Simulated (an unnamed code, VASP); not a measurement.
## CuO: VASP beside the unnamed code

```xyz
4
Lattice="1.9910 -2.1536 0.0000 1.9910 2.1536 0.0000 0.0000 0.0000 5.1559" Properties=species:S:1:pos:R:3 pbc="T T T"
Cu    0.9955    1.0768    0.0000
Cu    0.9955   -1.0768    2.5780
O     1.9910    0.0000    1.2890
O     1.9910    0.0000    3.8669
```

Alike in both runs: task single point; functional r2SCAN; k mesh 8 × 8 × 6; occupations gaussian, width 0.1 eV; collinear spin.

```csv
,VASP,unnamed code
version,VASP 6.6.1,unnamed code
potentials or method,"VASP PAW PBE potentials, release 64 (Cu, O)","scalar-relativistic, plane waves, PAW"
plane-wave cutoff (eV),520,500
valence electrons in the cell,34,50
```

|  | VASP | unnamed code | unnamed code less VASP |
| --- | --- | --- | --- |
| gap on the k mesh at the Fermi level (eV) | none | none | - |
| pressure (GPa) | -4.0 | -4.1 | -0.07 |
| traceless stress, the component that is largest in VASP (GPa) | 0.66 | 0.13 | -0.537 |
| net moment per atom (μB) | 0.00 | 0.47 | +0.470 |
| size of the moment on the site where the two differ most (μB) | 0.00 | 0.62 | +0.623 |

The net moments are unlike, so the other rows may belong to different states. VASP's potentials were made for PBE, not for r2SCAN. Site moments also hang on the region over which each program counts them. A gap of «none» marks a metal or a gap that the smearing closes. VASP's potentials hold 34 valence electrons a cell and the unnamed code's 50, so a difference there can come from the potentials and not from the codes. The unnamed code's warnings: stability check not made.

Cost of the runs:

|  | VASP | unnamed code |
| --- | --- | --- |
| wall time | not given | 84 s |
| run on | 1 core | 1 thread |
| processor | AMD EPYC 9755 | Intel Xeon at 2.5 GHz (Skylake/Cascade Lake) |
| launch command | `mpirun -np 1 vasp_std > vasp.out` | `dft run input.yaml --threads 1 --pin off --max-ram 2560MiB --backend cpu --events-out ev --progress --plain --runs-dir out` |

Each run was timed once on a shared host, so it is rough. A time includes anything else that the run computed. The unnamed code was a development build.
